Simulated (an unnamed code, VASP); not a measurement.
# One calculation of Sn, two programs

File INCAR:

```
SYSTEM = Sn
PREC = Accurate ; ENCUT = 520
EDIFF = 1E-6 ; ISMEAR = -1
SIGMA = 0.05 ; LREAL = .False.
LASPH = .True. ; NELM = 100
ALGO = Normal ; ISIF = 2
LWAVE = .False. ; LCHARG = .True.
GGA = CA ; LELF = .True.
LVHAR = .True. ; NBANDS = 21
```

Contents of KPOINTS:

```
Automatic mesh
0
Gamma
  9 9 9
  0 0 0
```

The input POSCAR:

```
Sn
1.0
   -2.9401404553      2.9401404553      1.5993019889
    2.9401404553     -2.9401404553      1.5993019889
    2.9401404553      2.9401404553     -1.5993019889
Sn
2
Direct
    0.0000000000      0.0000000000      0.0000000000
    0.7500000000      0.2500000000      0.5000000000
```

input.yaml

```yaml
crystal:
  lattice:
    - [-2.9401404553, 2.9401404553, 1.5993019889]
    - [2.9401404553, -2.9401404553, 1.5993019889]
    - [2.9401404553, 2.9401404553, -1.5993019889]
  atoms:
    - { symbol: Sn, position: [0.0, 0.0, 0.0] }
    - { symbol: Sn, position: [0.75, 0.25, 0.5] }
hamiltonian:
  xc: lda
  pseudopotentials: { kind: paw }
kpoints:
  mp_grid: { grid: [9, 9, 9] }
scf:
  occupations: { method: fermi_dirac, width: 0.05 }
output:
  forces: true
  stress: true
  eigenvalues: true
```

Alike in both runs: task single point; functional LDA; k mesh 9 × 9 × 9; occupations fermi-dirac, width 0.05 eV; no spin polarisation.

|  | VASP | unnamed code |
| --- | --- | --- |
| version | VASP 6.6.1 | unnamed code |
| potentials or method | VASP PAW LDA potentials, release 64 (Sn_d) | unnamed-code PAW |
| plane-wave cutoff (eV) | 520 | 420 |
| valence electrons in the cell | 28 | 28 |

The unnamed code gave:

| Item | Value |
| --- | --- |
| gap on the k mesh at the Fermi level (eV) | none |
| pressure (GPa) | -2.9 |
| traceless stress, the component that is largest in VASP (GPa) | -0.23 |

Task: What did VASP give for the same quantities?

Result: gap on the k mesh at the Fermi level (eV): none; pressure (GPa): -2.9; traceless stress, the component that is largest in VASP (GPa): -0.22.

LDA's correlation is that of Perdew and Zunger in VASP and of Perdew and Wang (1992) in the unnamed code. A gap of «none» marks a metal or a gap that the smearing closes.

How long it took:

|  | VASP | unnamed code |
| --- | --- | --- |
| wall time | not given | 2.2 s |
| run on | 1 core | 2 threads |
| processor | AMD EPYC 7R13 (Zen 3) | Arm Neoverse V2 |
| launch command | `mpirun -np 1 vasp_std > vasp.out` | `dft run input.yaml --threads 2 --pin off --max-ram 5632MiB --backend cpu --events-out ev --progress --plain --runs-dir out` |

Each time is that of a single run on a shared host, so it is rough. A time includes anything else that the run computed. The unnamed code was a development build.
